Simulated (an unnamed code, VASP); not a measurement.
**One calculation of Te2Mo, two programs**

The input POSCAR:

```
Te2Mo
1.0
    3.5304964801      0.0000000000      0.0000000000
   -1.7652482400      3.0574996398      0.0000000000
    0.0000000000      0.0000000000     30.9977795776
Mo Te
1 2
Direct
    0.0000000000      0.0000000000      0.2903433769
    0.3333333333      0.6666666667      0.3493059998
    0.6666666667      0.3333333333      0.2313807541
```

File INCAR.step1:

```
ALGO     = Normal         # electronic algorithm
DIPOL    = 0.5 0.5 0.290
EDIFF    = 1E-4           # SCF threshold, eV
ENCUT    = 520            # plane-wave cutoff, eV
GGA      = PE             # functional
IDIPOL   = 3            
ISMEAR   = -1             # smearing method
LASPH    = T              # aspherical terms in the spheres
LCHARG   = F              # write CHGCAR
LDIPOL   = T            
LREAL    = F              # projectors in reciprocal space
LWAVE    = T              # write WAVECAR
NBANDS   = 20             # bands
NELM     = 100            # most SCF steps
PREC     = Accurate       # precision mode
SIGMA    = 0.02           # smearing width, eV
```

Contents of INCAR.step2:

```
ALGO     = Normal         # electronic algorithm
DIPOL    = 0.5 0.5 0.290
EDIFF    = 1E-6           # SCF threshold, eV
ENCUT    = 520            # plane-wave cutoff, eV
IDIPOL   = 3            
ISIF     = 2              # what is computed and relaxed
ISMEAR   = -1             # smearing method
ISTART   = 1            
LASPH    = T              # aspherical terms in the spheres
LCHARG   = F              # write CHGCAR
LDIPOL   = T            
LMIXTAU  = T            
LREAL    = F              # projectors in reciprocal space
LWAVE    = F              # write WAVECAR
METAGGA  = R2SCAN         # meta-GGA
NBANDS   = 20             # bands
NELM     = 100            # most SCF steps
PREC     = Accurate       # precision mode
SIGMA    = 0.02           # smearing width, eV
```

The input KPOINTS:

```
k-points
0
Gamma
  12 12 1
```

Input for the unnamed code:

```yaml
crystal:
  lattice:
    - [3.5304964801, 0.0, 0.0]
    - [-1.76524824, 3.0574996398, 0.0]
    - [0.0, 0.0, 30.9977795776]
  atoms:
    - { symbol: Mo, position: [0.0, 0.0, 0.2903433769] }
    - { symbol: Te, position: [0.3333333333, 0.6666666667, 0.3493059998] }
    - { symbol: Te, position: [0.6666666667, 0.3333333333, 0.2313807541] }
  periodic: [true, true, false]
kpoints:
  mp_grid: { grid: [12, 12, 1] }
  band_path:
    path:
      - [0.0, 0.0, 0.0]
      - [0.5, 0.0, 0.0]
      - [0.3333333333, 0.3333333333, 0.0]
      - [0.25, 0.25, 0.0]
    npoints: 1
hamiltonian:
  xc: r2scan
scf:
  occupations: { method: fermi_dirac, width: 0.02 }
  n_extra_bands: 4
output:
  forces: true
  stress: true
  eigenvalues: true
```

Alike in both runs: task single point; functional r2SCAN; k mesh 12 × 12 × 1; occupations fermi-dirac, width 0.02 eV; no spin polarisation.

```csv
,VASP,unnamed code
version,VASP 6.6.1,unnamed code
potentials or method,"VASP PAW PBE potentials, release 64 (Mo_sv, Te)","plane waves, PAW"
plane-wave cutoff (eV),520,500
valence electrons in the cell,26,46
```

|  | VASP | unnamed code | unnamed code less VASP |
| --- | --- | --- | --- |
| rms of the force components (eV/Å) | 0.013 | 0.000 | -0.0124 |

VASP's potentials were made for PBE, not for r2SCAN. Atom by atom the forces differ by 0.013 eV/Å (rms over components). The functional is the same, so the differences come from potentials, cutoffs and numerics. VASP's potentials hold 26 valence electrons a cell and the unnamed code's 46, so a difference there can come from the potentials and not from the codes.

Neither program's run includes spin-orbit coupling.

How long it took:

- unnamed code: 18 s of wall time on 2 threads of an Arm Neoverse V1, started by `dft run input.yaml --threads 2 --pin off --max-ram 2764MiB --backend cpu --events-out ev --progress --plain --runs-dir out`.

Each time is that of a single run on a shared host, so it is rough. A run may also have computed things that aren't shown. The unnamed code was a development build. These times show the scale of the cost.
